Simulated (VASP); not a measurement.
# Ga2Te2O (P1) in VASP: relaxation of cell and atoms with PBE

Aim: the relaxation of cell and atoms of Ga2Te2O with PBE.

Program: VASP 6.6.1. These are calculated values, not measurements. Logs are shortened: lines on timing, memory, paths and dates and some standing lists are left out, and cuts for length are marked.

## Step 1: The cell of the first run

The typed cell holds 10 atoms: a = 6.967 Å, b = 6.697 Å, c = 7.201 Å, α = 102.04°, β = 100.04°, γ = 114.64°.

## Step 2: Relaxation of cell and atoms, PBE

The input, INCAR:

```
SYSTEM = Ga2Te2O
ALGO     = Normal         ! electronic algorithm
EDIFF    = 1E-6           ! SCF threshold, eV
EDIFFG   = -0.025         ! ionic threshold
ENCUT    = 600            ! plane-wave cutoff, eV
GGA      = PE             ! functional
IBRION   = 2              ! ionic algorithm
ISIF     = 3              ! what is computed and relaxed
ISMEAR   = 0              ! smearing method
LASPH    = .TRUE.         ! aspherical terms in the spheres
LCHARG   = .FALSE.        ! write CHGCAR
LREAL    = .FALSE.        ! projectors in reciprocal space
LWAVE    = .FALSE.        ! write WAVECAR
NELM     = 80             ! most SCF steps
NSW      = 80             ! ionic steps
PREC     = Accurate       ! precision mode
SIGMA    = 0.1            ! smearing width, eV
```

The input, KPOINTS:

```
k-points
0
G
  2 2 2
  0 0 0
```

The input, POSCAR:

```
Ga2Te2O
1.0
   -2.2602401185     -5.8281883741      3.0754601696
   -1.9609771074      5.6689554959      2.9781185452
   -4.0648959129     -0.0587405947     -5.9432890870
Ga Te O
4 4 2
Direct
    0.6669527759      0.3772131801      0.9879849093
    0.1412244116      0.8696241811      0.4804245916
    0.3729517672      0.6480986304      0.9839671174
    0.8569588958      0.1514867496      0.4854678857
    0.9641348199      0.2738976599      0.8751915661
    0.4726950333      0.7836328717      0.3874206250
    0.2848220324      0.9803484407      0.8869868368
    0.7789434131      0.4615960874      0.3759581896
    0.5791914218      0.5748328710      0.9180932686
    0.0821254290      0.0792693278      0.4185050099
```

Potentials or basis: VASP PAW PBE potentials, release 64 (Ga_d, Te, O).

Started as:

```console
> cat potpaw_PBE.64/Ga_d/POTCAR potpaw_PBE.64/Te/POTCAR potpaw_PBE.64/O/POTCAR > POTCAR
> mpirun -np 1 vasp_std > vasp.out
```

OUTCAR:

```text
SYSTEM = Ga2Te2O
   EDIFF = 1E-6
   EDIFFG = -0.025
   ENCUT = 600
   GGA = PE
   IBRION = 2
   ISIF = 3
   ISMEAR = 0
   LASPH = .TRUE.
   LREAL = .FALSE.
   NELM = 80
   NSW = 80
   PREC = Accurate

 ion  position               nearest neighbor table
   1  0.667  0.377  0.988-   9 1.80   8 2.64   5 2.64   7 2.70
   2  0.141  0.870  0.480-  10 1.74   8 2.67   7 2.75   6 2.76
   3  0.373  0.648  0.984-   9 1.81   6 2.72   7 2.73   5 2.73
   4  0.857  0.151  0.485-  10 1.93   8 2.59   6 2.62   5 2.63
   5  0.964  0.274  0.875-   4 2.63   1 2.64   3 2.73   7 3.54
   6  0.473  0.784  0.387-   4 2.62   3 2.72   2 2.76   8 3.61
   7  0.285  0.980  0.887-   1 2.70   3 2.73   2 2.75   5 3.54
   8  0.779  0.462  0.376-   4 2.59   1 2.64   2 2.67   6 3.61
   9  0.579  0.575  0.918-   1 1.80   3 1.81
  10  0.082  0.079  0.419-   2 1.74   4 1.93

  LATTYP: Found a triclinic cell.
 ALAT       =     7.3817237305
 B/A-ratio  =     1.6270715062
 C/A-ratio  =     0.9437769657
 COS(alpha) =     0.0106342302
 COS(beta)  =     0.5655970997
 COS(gamma) =     0.6889681443

  Lattice vectors:

 A1 = (  -4.2212172259,  -0.1592328782,   6.0535787148)
 A2 = ( -10.2470902462,   5.4509820230,   3.0884081730)
 A3 = (  -2.2602401185,  -5.8281883741,   3.0754601696)

Analysis of symmetry for initial positions (statically):
=====================================================================
 Subroutine PRICEL returns:
 Original cell was already a primitive cell.

 Routine SETGRP: Setting up the symmetry group for a
 triclinic supercell.

 Subroutine GETGRP returns: Found  1 space group operations
 (whereof  1 operations were pure point group operations)
 out of a pool of  2 trial point group operations.

The static configuration has the point symmetry C_1 .

Analysis of symmetry for dynamics (positions and initial velocities):
=====================================================================
 Subroutine PRICEL returns:
 Original cell was already a primitive cell.

 Routine SETGRP: Setting up the symmetry group for a
 triclinic supercell.

 Subroutine GETGRP returns: Found  1 space group operations
 (whereof  1 operations were pure point group operations)
 out of a pool of  2 trial point group operations.

The dynamic configuration has the point symmetry C_1 .

 Subroutine INISYM returns: Found  1 space group operations
 (whereof  1 operations are pure point group operations),
 and found     1 'primitive' translations
[... 94 lines left out ...]
   EDIFF  = 0.1E-05   stopping-criterion for ELM
   LREAL  =      F    real-space projection
   EDIFFG = -.3E-01   stopping-criterion for IOM
   NSW    =     80    number of steps for IOM
   IBRION =      2    ionic relax: 0-MD 1-quasi-New 2-CG
   NFREE  =      1    steps in history (QN), initial steepest desc. (CG)
   ISIF   =      3    stress and relaxation
   ISYM   =      2    0-nonsym 1-usesym 2-fastsym
   POTIM  = 0.5000    time-step for ionic-motion
   TEBEG  =    0.0;   TEEND  =   0.0 temperature during run
   PSTRESS=    0.0 pullay stress
   NELECT =      88.0000    total number of electrons
   NUPDOWN=      -1.0000    fix difference up-down
   EMIN   =  10.00;   EMAX   =-10.00  energy-range for DOS
   EFERMI =   0.00;   METHOD = LEGACY
   ISMEAR =     0;   SIGMA  =   0.10  broadening in eV -4-tet -1-fermi 0-gaus
   EFERMI_NEDOS =   21; number of points for ismear=-14 and -15
   IALGO  =     38    algorithm
   IMIX   =      4    mixing-type and parameters
     AMIX     =   0.40;   BMIX     =  1.00
     AMIX_MAG =   1.60;   BMIX_MAG =  1.00
  volume/ion in A,a.u.               =      28.55       192.64
  Fermi-wavevector in a.u.,A,eV,Ry     =   1.105910  2.089867 16.640434  1.223037
  Thomas-Fermi vector in A             =   2.242404
   LORBIT       =      0    0 simple, 1 ext, 2 COOP (PROOUT), +10 PAW based schemes
   GGA     = PE    functional components
   LHFCALC =     F    Hartree Fock is set to
   AEXX    =    0.0000 exact exchange contribution
   IVDW    =     0    specifies the selected vdW correction
   LEPSILON=     F    determine dielectric tensor
   LRPA    =     F    only Hartree local field effects (RPA)
 conjugate gradient relaxation of ions
 non-spin polarized calculation
 Gauss-broadening in eV      SIGMA  =   0.10
  energy-cutoff  :      600.00
  volume of cell :      285.46
 maximum number of plane-waves:      9560
 NGX is ok and might be reduce to    56
   NGX = 27   NGY = 27   NGZ = 29

--------------------------------------- Ionic step        1  -------------------------------------------

 number of electron      88.0000004 magnetization

 Free energy of the ion-electron system (eV)
  ---------------------------------------------------
  ext. energy  EPLUGINS =         0.00000000
  ---------------------------------------------------
  free energy    TOTEN  =       -40.53337056 eV

  energy without entropy =      -40.53337056  energy(sigma->0) =      -40.53337056

------------------------ aborting loop because EDIFF is reached ----------------------------------------

  FORCE on cell =-STRESS in cart. coord.  units (eV):
  Direction    XX          YY          ZZ          XY          YZ          ZX
  --------------------------------------------------------------------------------------
  -------------------------------------------------------------------------------------
  Total        3.1383549      1.7225305      1.5333460     -1.0799414      2.8829833      0.4814151
  in kB       17.6142876      9.6678509      8.6060366     -6.0612643     16.1809925      2.7019835
  external PRESSURE =      11.9627250 kB  Pullay stress =       0.0000000 kB
[... 113 lines left out ...]
  FREE ENERGIE OF THE ION-ELECTRON SYSTEM (eV)
  ---------------------------------------------------
  free  energy   TOTEN  =       -40.7424514388 eV

  energy  without entropy=      -40.7424514387  energy(sigma->0) =      -40.74245144

[... ionic steps 4 to 26 ...]

--------------------------------------- Ionic step       27  -------------------------------------------

 number of electron      88.0000005 magnetization

------------------------ aborting loop because EDIFF is reached ----------------------------------------
[... 83 lines left out ...]
--------------------------------------- Ionic step       29  -------------------------------------------

 number of electron      88.0000004 magnetization

 Free energy of the ion-electron system (eV)
  ---------------------------------------------------
  ext. energy  EPLUGINS =         0.00000000
  ---------------------------------------------------
  free energy    TOTEN  =       -40.86241631 eV

  energy without entropy =      -40.86241631  energy(sigma->0) =      -40.86241631

 E-fermi :   2.6492     XC(G=0):  -8.2821

 val. band max:        2.1754868614   @ k =  -0.0000   0.5000   0.5000
 cond. band min:       3.6344062049   @ k =   0.0000   0.0000   0.0000
 fundamental gap:      1.4589193435
 Fermi energy:         2.6492280288

 k-point     1 :       0.0000    0.0000    0.0000
  band No.  band energies     occupation
      1     -15.6599      2.00000
      2     -15.6391      2.00000
      3     -12.0753      2.00000
      4     -12.0694      2.00000
      5     -12.0546      2.00000
      6     -12.0403      2.00000
[... 466 lines left out ...]
  FREE ENERGIE OF THE ION-ELECTRON SYSTEM (eV)
  ---------------------------------------------------
  free  energy   TOTEN  =       -40.8624163106 eV

  energy  without entropy=      -40.8624163106  energy(sigma->0) =      -40.86241631

 reached required accuracy - stopping structural energy minimisation
```

CONTCAR:

```text
Ga2Te2O
   1.00000000000000
    -2.1168625567257884   -5.7834850870980219    2.9941693046080111
    -2.1160752980702267    5.7845243672352566    2.9917020729060906
    -4.2296157989391316    0.0027865909250658   -5.9861176607936848
  Ga              Te              O
     4     4     2
Direct
     0.6549939682061638    0.3723200207198156    0.9875191016723528
     0.1532762175376259    0.8710188038743698    0.4860935782014489
     0.3720853952497354    0.6541258921867162    0.9861828190045052
     0.8708430802703192    0.1536774880921041    0.4875052690215539
     0.9633415816065469    0.2806114345119117    0.8778679847474222
     0.4620458199547683    0.7805715478375145    0.3770669480791355
     0.2816243235520141    0.9632727036958700    0.8769993877242473
     0.7802166964371273    0.4625952732233742    0.3779326995946519
     0.5820010223414769    0.5815844291748931    0.9218393864014625
     0.0795718948442252    0.0802224063834206    0.4209928255532174

  0.00000000E+00  0.00000000E+00  0.00000000E+00
  0.00000000E+00  0.00000000E+00  0.00000000E+00
  0.00000000E+00  0.00000000E+00  0.00000000E+00
  0.00000000E+00  0.00000000E+00  0.00000000E+00
  0.00000000E+00  0.00000000E+00  0.00000000E+00
  0.00000000E+00  0.00000000E+00  0.00000000E+00
  0.00000000E+00  0.00000000E+00  0.00000000E+00
  0.00000000E+00  0.00000000E+00  0.00000000E+00
  0.00000000E+00  0.00000000E+00  0.00000000E+00
  0.00000000E+00  0.00000000E+00  0.00000000E+00
```

It took 28 min on 1 thread of Intel Xeon 6975P-C (Granite Rapids), shared host; peak memory 0.56 GiB.

Results:

| Property | Result |
| --- | --- |
| Free energy | -40.8624 eV |
| Relaxed volume | 29.30 Å³/atom |
| Relaxed cell | a = 6.848 Å, b = 6.848 Å, c = 7.330 Å, α = 100.26°, β = 100.31°, γ = 115.27° |
| Space group after relaxing (to 0.1 Å) | Imm2 (No. 44) |
| Energy gained by relaxing | 32.9 meV/atom |
| Ionic steps | 29 |
| Pressure after relaxing | 0.0 GPa |
| Largest force after relaxing | 0.025 eV/Å |
| Band gap on the k mesh | 1.46 eV |

Forces in eV/Å, atoms in the order of the input:
```
Ga   0.011 -0.019  0.004
Ga  -0.015  0.011  0.005
Ga  -0.007  0.023 -0.007
Ga   0.010 -0.007  0.018
Te  -0.007  0.008 -0.003
Te   0.008 -0.005  0.003
Te   0.008 -0.006 -0.007
Te   0.005  0.001  0.000
O   -0.004 -0.005  0.000
O   -0.009 -0.001 -0.014
```

The path:
| step | energy change (eV) | largest force (eV/Å) | pressure (GPa) | volume (Å³) |
| --- | --- | --- | --- | --- |
| 1 | 0.0000 | 2.3578 | 1.20 | 285.46 |
| 2 | -0.0915 | 2.3570 | -0.59 | 294.29 |
| 3 | -0.2091 | 0.5953 | -0.09 | 290.36 |
| 4 | -0.2691 | 0.6447 | 0.18 | 290.97 |
| 5 | -0.2692 | 0.6599 | 0.20 | 290.99 |
| 6 | -0.3002 | 0.4001 | -0.16 | 292.68 |
| 7 | -0.3003 | 0.3860 | -0.14 | 292.61 |
| 8 | -0.3141 | 0.2609 | -0.16 | 292.28 |
| 9 | -0.3141 | 0.2731 | -0.15 | 292.27 |
| 10 | -0.3202 | 0.1196 | 0.15 | 291.06 |
| 11 | -0.3202 | 0.1166 | 0.15 | 291.07 |
| 12 | -0.3234 | 0.0822 | 0.07 | 291.68 |
| 13 | -0.3239 | 0.1407 | -0.01 | 292.08 |
| 14 | -0.3258 | 0.0682 | -0.02 | 292.48 |
| 15 | -0.3258 | 0.0766 | -0.04 | 292.56 |
| 16 | -0.3265 | 0.0489 | 0.02 | 292.43 |
| 17 | -0.3266 | 0.0574 | 0.04 | 292.39 |
| 18 | -0.3270 | 0.0386 | -0.02 | 292.54 |
| 19 | -0.3271 | 0.0594 | -0.03 | 292.61 |
| 20 | -0.3274 | 0.0400 | 0.00 | 292.58 |
| 21 | -0.3276 | 0.0529 | 0.01 | 292.55 |
| 22 | -0.3277 | 0.1240 | 0.06 | 292.49 |
| 23 | -0.3277 | 0.0848 | 0.03 | 292.52 |
| 24 | -0.3279 | 0.0675 | 0.02 | 292.56 |
| 25 | -0.3282 | 0.0451 | 0.03 | 292.61 |
| 26 | -0.3284 | 0.0378 | 0.03 | 292.71 |
| 27 | -0.3286 | 0.0335 | 0.00 | 292.85 |
| 28 | -0.3289 | 0.0332 | -0.07 | 293.12 |
| 29 | -0.3290 | 0.0248 | 0.04 | 293.00 |

Final structure:
```
CELL_PARAMETERS angstrom
-2.11686 -5.78349 2.99417
-2.11608 5.78452 2.99170
-4.22962 0.00279 -5.98612
ATOMIC_POSITIONS crystal
Ga 0.65499 0.37232 0.98752
Ga 0.15328 0.87102 0.48609
Ga 0.37209 0.65413 0.98618
Ga 0.87084 0.15368 0.48751
Te 0.96334 0.28061 0.87787
Te 0.46205 0.78057 0.37707
Te 0.28162 0.96327 0.87700
Te 0.78022 0.46260 0.37793
O 0.58200 0.58158 0.92184
O 0.07957 0.08022 0.42099
```

Levels at points of the mesh, in eV from the valence-band top:
| k point | band 40 | band 41 | band 42 | band 43 | band 44 | band 45 | band 46 | band 47 | band 48 | band 49 |
| --- | --- | --- | --- | --- | --- | --- | --- | --- | --- | --- |
| (0.00, 0.00, 0.00) | -0.63 | -0.48 | -0.47 | -0.24 | -0.11 | 1.46 | 2.02 | 2.93 | 3.37 | 3.91 |
| (0.50, 0.00, 0.00) | -1.42 | -0.71 | -0.69 | -0.31 | -0.30 | 2.66 | 2.68 | 3.18 | 3.19 | 4.52 |
| (0.00, 0.50, 0.00) | -1.42 | -0.70 | -0.70 | -0.31 | -0.30 | 2.66 | 2.68 | 3.18 | 3.20 | 4.52 |
| (0.50, 0.50, 0.00) | -0.72 | -0.62 | -0.56 | -0.49 | -0.12 | 2.02 | 2.19 | 2.51 | 3.14 | 3.35 |
| (0.00, 0.00, 0.50) | -1.28 | -0.47 | -0.47 | -0.04 | -0.03 | 1.93 | 1.93 | 3.70 | 3.71 | 4.55 |
| (0.50, 0.00, 0.50) | -1.04 | -0.81 | -0.52 | -0.31 | 0.00 | 2.13 | 2.24 | 2.74 | 2.83 | 3.29 |
| (0.00, 0.50, 0.50) | -1.04 | -0.81 | -0.52 | -0.31 | 0.00 | 2.13 | 2.24 | 2.74 | 2.83 | 3.29 |
| (0.50, 0.50, 0.50) | -1.39 | -1.02 | -1.02 | -0.30 | -0.30 | 2.41 | 2.42 | 3.14 | 3.15 | 4.45 |

Caveat: the k points lie up to 0.53 Å⁻¹ apart in the final cell; spin-orbit coupling is left out, which moves the levels of the heavy elements.
